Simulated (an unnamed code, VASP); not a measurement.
**Two plane-wave programs on TiH4**

```
Ti H
1.0
     0.00000    3.50701    3.50701
     3.50701    0.00000    3.50701
     3.50701    3.50701    0.00000
Ti H
2 8
Direct
  0.25000 0.25000 0.25000
  0.75000 0.75000 0.75000
  0.60490 0.60490 0.60490
  0.60490 0.60490 0.18529
  0.60490 0.18529 0.60490
  0.18529 0.60490 0.60490
  0.39510 0.39510 0.81471
  0.39510 0.39510 0.39510
  0.39510 0.81471 0.39510
  0.81471 0.39510 0.39510
```

Alike in both runs: task relaxation of cell and atoms; functional PBE; k mesh 10 × 10 × 10; occupations gaussian, width 0.1 eV; no spin polarisation.

```csv
,VASP,unnamed code
version,VASP 6.6.1,unnamed code
potentials or method,"VASP PAW PBE potentials, release 64 (Ti_sv, H)","scalar-relativistic, plane waves, PAW"
plane-wave cutoff (eV),600,420
valence electrons in the cell,32,32
```

```csv
,VASP,unnamed code,unnamed code less VASP
"gap on the k mesh at the Fermi level, each at its own relaxed structure (eV)",none,none,-
relaxed volume (Å³/atom),8.64,8.67,+0.025
relaxed length of the cell vector where the two differ most in proportion (Å),4.962,4.967,+0.0048
```

A gap of «none» marks a metal or a gap that the smearing closes.

Cost of the runs:

|  | VASP | unnamed code |
| --- | --- | --- |
| wall time | not given | 26 s |
| run on | 1 core | 1 thread |
| processor | Intel Xeon 8259CL | Intel Xeon Platinum 8375C (Ice Lake) |
| launch command | `mpirun -np 1 vasp_std > vasp.out` | `dft run input.yaml --threads 1 --pin off --max-ram 2048MiB --backend cpu --events-out ev --progress --plain --runs-dir out` |

Each run was timed once on a host shared with other jobs, which can slow it. The unnamed code's time covers its whole relaxation, of 5 steps. The unnamed code was a development build.
